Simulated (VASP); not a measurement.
Input of a VASP 6.6.1 run:

Contents of INCAR:

```
SYSTEM = CoPt2O2
ALGO = Normal ; DIPOL = 0.5 0.5 0.502
EDIFF = 1E-7 ; ENCUT = 520
GGA = PS ; IDIPOL = 3
ISIF = 2 ; ISMEAR = 0
LASPH = .True. ; LCHARG = .True.
LDIPOL = .True. ; LELF = .True.
LREAL = .False. ; LVACPOTAV = .True.
LVHAR = .True. ; LWAVE = .False.
NBANDS = 28 ; NELM = 100
PREC = Accurate ; SIGMA = 0.1
```

Contents of KPOINTS:

```
k-points
0
Gamma
  12 12 1
  0 0 0
```

The input POSCAR:

```
CoPt2O2
1.0
    2.8101831222      0.0000000000      0.0000000000
   -1.4050915611      2.4336899731      0.0000000000
    0.0000000000      0.0000000000     22.8988731693
Pt O Co
2 2 1
Direct
    0.6666666667      0.3333333333      0.3711973047
    0.3333333333      0.6666666667      0.6340005896
    0.6666666667      0.3333333333      0.4579356641
    0.3333333333      0.6666666667      0.5443031838
    0.0000000000      0.0000000000      0.5013546779
```

Potentials or basis: VASP PAW PBE potentials, release 64 (Pt, O, Co).

Run with:

```console
$ cat potpaw_PBE.64/Pt/POTCAR potpaw_PBE.64/O/POTCAR potpaw_PBE.64/Co/POTCAR > POTCAR
$ mpirun -np 1 vasp_std > vasp.out
```

(1) Predict the largest force.

(2) Estimate the band gap on the k mesh.

Answers

(1) 0.695 eV/Å.

(2) zero (an odd number of electrons rules out a gap without spin polarisation).

Caveat: the PAW data sets were made with another functional, which shifts forces and pressure a little; spin-orbit coupling is left out, which moves the levels of the heavy elements; an odd number of electrons without spin polarisation forces a metal; a magnetic or distorted state may lie lower; the run has no spin polarisation.

The PBEsol single point behind this (5 atoms in its input) took 8.4 min of wall time on one MPI rank of Intel Xeon Platinum 8488C (Sapphire Rapids). The host was shared with other jobs, which can slow a run.
